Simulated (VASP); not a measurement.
# AlAs (Imm2) in VASP: relaxation of the atoms with r2SCAN

Aim: the relaxation of the atoms of AlAs with r2SCAN.

All numbers are computed with VASP 6.6.1; they aren't measurements. Logs are shortened: lines on timing, memory, paths and dates and some standing lists are left out, and cuts for length are marked.

## Step 1: The cell of the first run

It takes space group Imm2 (No. 44, orthorhombic). Conventional cell: a = 3.990 Å, b = 4.054 Å, c = 5.733 Å, α = 90.00°, β = 90.00°, γ = 90.00°. Al (site symmetry mm2) has 4 As at 2.46 to 2.48 Å within 3.2 Å. Within 3.2 Å of As (site symmetry mm2) lie 4 Al at 2.46 to 2.48 Å.

## Step 2: Relaxation of the atoms, r2SCAN (strained cell)

POSCAR

```
AlAs
1.0
   -0.0227057914      2.8439003711      2.8666061625
    2.8439003711     -0.0227057914      2.8666061625
    2.8211945797      2.8211945797      0.0000000000
Al As
1 1
Direct
    0.0000000000      0.0000000000      0.0000000000
    0.2500000000      0.2500000000      0.2500000000
```

INCAR.step1

```
SYSTEM = AlAs
ALGO = Normal ; EDIFF = 1E-5
EDIFFG = -0.01 ; ENCUT = 500
GGA = PE ; GGA_COMPAT = .False.
IBRION = 2 ; ISMEAR = 0
LASPH = .True. ; LCHARG = .False.
LREAL = .False. ; LWAVE = .True.
NELM = 120 ; NELMIN = 4
NSW = 100 ; PREC = Accurate
SIGMA = 0.02
```

INCAR.step2

```
SYSTEM = AlAs
ALGO = Normal ; EDIFF = 1E-7
EDIFFG = -0.002 ; ENCUT = 500
GGA_COMPAT = .False. ; IBRION = 2
ISIF = 2 ; ISMEAR = 0
ISTART = 1 ; LASPH = .True.
LCHARG = .False. ; LMIXTAU = .True.
LREAL = .False. ; LWAVE = .False.
METAGGA = R2SCAN ; NELM = 120
NELMIN = 4 ; NSW = 60
PREC = Accurate ; SIGMA = 0.02
```

KPOINTS

```
k-points
0
Gamma
  8 8 8
  0 0 0
```

Potentials or basis: VASP PAW PBE potentials, release 64 (Al, As).

Started as:

```bash
> cat potpaw_PBE.64/Al/POTCAR potpaw_PBE.64/As/POTCAR > POTCAR
> cp INCAR.step1 INCAR
> mpirun -np 1 vasp_std > vasp.out
> cp INCAR.step2 INCAR
> mpirun -np 1 vasp_std > vasp.out
```

OUTCAR:

```text
SYSTEM = AlAs
   EDIFF = 1E-7
   EDIFFG = -0.002
   ENCUT = 500
   IBRION = 2
   ISIF = 2
   ISMEAR = 0
   ISTART = 1
   LASPH = .True.
   LREAL = .False.
   METAGGA = R2SCAN
   NELM = 120
   NELMIN = 4
   NSW = 60
   PREC = Accurate

 ion  position               nearest neighbor table
   1  0.000  0.000  0.000-   2 2.46   2 2.46   2 2.48   2 2.48
   2  0.250  0.250  0.250-   1 2.46   1 2.46   1 2.48   1 2.48

  LATTYP: Found a body centered orthorhombic cell.
 ALAT       =     3.9897716367
 B/A-ratio  =     1.0160965795
 C/A-ratio  =     1.4369775634

  Lattice vectors:

 A1 = (   0.0227057914,  -2.8439003711,  -2.8666061625)
 A2 = (  -0.0227057914,   2.8439003711,  -2.8666061625)
 A3 = (   2.8439003711,  -0.0227057914,   2.8666061625)

Analysis of symmetry for initial positions (statically):
=====================================================================
 Subroutine PRICEL returns:
 Original cell was already a primitive cell.

 Routine SETGRP: Setting up the symmetry group for a
 body centered orthorhombic supercell.

 Subroutine GETGRP returns: Found  4 space group operations
 (whereof  4 operations were pure point group operations)
 out of a pool of  8 trial point group operations.

The static configuration has the point symmetry C_2v.

Analysis of symmetry for dynamics (positions and initial velocities):
=====================================================================
 Subroutine PRICEL returns:
 Original cell was already a primitive cell.

 Routine SETGRP: Setting up the symmetry group for a
 body centered orthorhombic supercell.

 Subroutine GETGRP returns: Found  4 space group operations
 (whereof  4 operations were pure point group operations)
 out of a pool of  8 trial point group operations.

The dynamic configuration has the point symmetry C_2v.

 Subroutine INISYM returns: Found  4 space group operations
 (whereof  4 operations are pure point group operations),
 and found     1 'primitive' translations

----------------------------------------------------------------------------------------

                                     Primitive cell

  volume of cell :      46.3659

  direct lattice vectors                    reciprocal lattice vectors
    -0.022705791  2.843900371  2.866606163    -0.174422286  0.174422286  0.174422286
     2.843900371 -0.022705791  2.866606163     0.174422286 -0.174422286  0.174422286
     2.821194580  2.821194580  0.000000000     0.177229888  0.177229888 -0.174422286

[... 100 lines left out ...]
   IALGO  =     38    algorithm
   IMIX   =      4    mixing-type and parameters
     AMIX     =   0.40;   BMIX     =  1.00
     AMIX_MAG =   1.60;   BMIX_MAG =  1.00
  volume/ion in A,a.u.               =      23.18       156.45
  Fermi-wavevector in a.u.,A,eV,Ry     =   0.911392  1.722281 11.301476  0.830635
  Thomas-Fermi vector in A             =   2.035666
   LORBIT       =      0    0 simple, 1 ext, 2 COOP (PROOUT), +10 PAW based schemes
   METAGGA = R2SCAN    functional components
   LHFCALC =     F    Hartree Fock is set to
   AEXX    =    0.0000 exact exchange contribution
   IVDW    =     0    specifies the selected vdW correction
   LEPSILON=     F    determine dielectric tensor
   LRPA    =     F    only Hartree local field effects (RPA)
 conjugate gradient relaxation of ions
 non-spin polarized calculation
 Gauss-broadening in eV      SIGMA  =   0.02
  energy-cutoff  :      500.00
  volume of cell :       46.37
 maximum number of plane-waves:      1219
 NGX is ok and might be reduce to    30
   NGX = 15   NGY = 15   NGZ = 15

--------------------------------------- Ionic step        1  -------------------------------------------

 number of electron       7.9999999 magnetization

 Free energy of the ion-electron system (eV)
  ---------------------------------------------------
  ext. energy  EPLUGINS =         0.00000000
  ---------------------------------------------------
  free energy    TOTEN  =       -22.69005491 eV

  energy without entropy =      -22.69005491  energy(sigma->0) =      -22.69005491

------------------------ aborting loop because EDIFF is reached ----------------------------------------

  FORCE on cell =-STRESS in cart. coord.  units (eV):
  Direction    XX          YY          ZZ          XY          YZ          ZX
  --------------------------------------------------------------------------------------
  -------------------------------------------------------------------------------------
  Total       -0.2395629     -0.2395629     -0.3869382      0.3560109      0.0000000      0.0000000
  in kB       -8.2781069     -8.2781069    -13.3706670     12.3019748      0.0000000      0.0000000
  external PRESSURE =      -9.9756269 kB  Pullay stress =       0.0000000 kB
[... 59 lines left out ...]
--------------------------------------- Ionic step        3  -------------------------------------------

 number of electron       7.9999999 magnetization

 Free energy of the ion-electron system (eV)
  ---------------------------------------------------
  ext. energy  EPLUGINS =         0.00000000
  ---------------------------------------------------
  free energy    TOTEN  =       -22.69074904 eV

  energy without entropy =      -22.69074904  energy(sigma->0) =      -22.69074904

 E-fermi :   3.6763     XC(G=0):  -9.3619

 val. band max:        3.5606126808   @ k =   0.0000   0.0000   0.0000
 cond. band min:       5.2905405253   @ k =   0.5000   0.0000   0.5000
 fundamental gap:      1.7299278445
 Fermi energy:         3.6763466833

 k-point     1 :       0.0000    0.0000    0.0000
  band No.  band energies     occupation
      1      -8.7145      2.00000
      2       3.4280      2.00000
      3       3.4502      2.00000
      4       3.5606      2.00000
      5       5.9859      0.00000
      6       8.0519      0.00000
      7       8.1689      0.00000
      8       8.2374      0.00000
[... 243 lines left out ...]
 k-point    24 :       0.2500    0.0000    0.1250
  band No.  band energies     occupation
      1      -8.1690      2.00000
      2       0.6017      2.00000
      3       2.5766      2.00000
      4       2.6861      2.00000
      5       7.2351      0.00000
      6       8.1144      0.00000
      7       9.5700      0.00000
      8       9.6234      0.00000

 [... further k-points ...]

------------------------ aborting loop because EDIFF is reached ----------------------------------------

  FORCE on cell =-STRESS in cart. coord.  units (eV):
  Direction    XX          YY          ZZ          XY          YZ          ZX
  --------------------------------------------------------------------------------------
  -------------------------------------------------------------------------------------
  Total       -0.2446355     -0.2446355     -0.3932822      0.2685597      0.0000000      0.0000000
  in kB       -8.4533922     -8.4533922    -13.5898859      9.2800919      0.0000000      0.0000000
  external PRESSURE =     -10.1655567 kB  Pullay stress =       0.0000000 kB
[... 17 lines left out ...]
  FREE ENERGIE OF THE ION-ELECTRON SYSTEM (eV)
  ---------------------------------------------------
  free  energy   TOTEN  =       -22.6907490440 eV

  energy  without entropy=      -22.6907490440  energy(sigma->0) =      -22.69074904

 reached required accuracy - stopping structural energy minimisation
```

It took 9.8 min on 1 thread of Intel Xeon 8259CL, shared host; peak memory 0.2 GiB.

What came out:

* Free energy: -22.6907 eV
* Energy gained by relaxing: 0.3 meV/atom
* Ionic steps: 3
* Pressure after relaxing: -1.0 GPa
* Band gap on the k mesh: 1.73 eV (least direct gap 2.43 eV)

Stress tensor (GPa, compression positive):
```
-0.85  0.93  0.00
 0.93 -0.85  0.00
 0.00  0.00 -1.36
```

The path:
```csv
step,energy change (eV),largest force (eV/Å),pressure (GPa)
1,0.0000,0.1128,-1.00
2,-0.0007,0.0133,-1.01
3,-0.0007,0.0002,-1.02
```

Final structure:
```
Al As
1.0
    -0.02271    2.84390    2.86661
     2.84390   -0.02271    2.86661
     2.82119    2.82119    0.00000
Al As
1 1
Cartesian
  2.8212 2.8212 5.7270
  1.4106 1.4106 1.4395
```

Caveat: the cell differs from its parent crystal (strained cell); the PAW data sets were made with another functional, which shifts forces and pressure a little. A k mesh can miss the band edges.
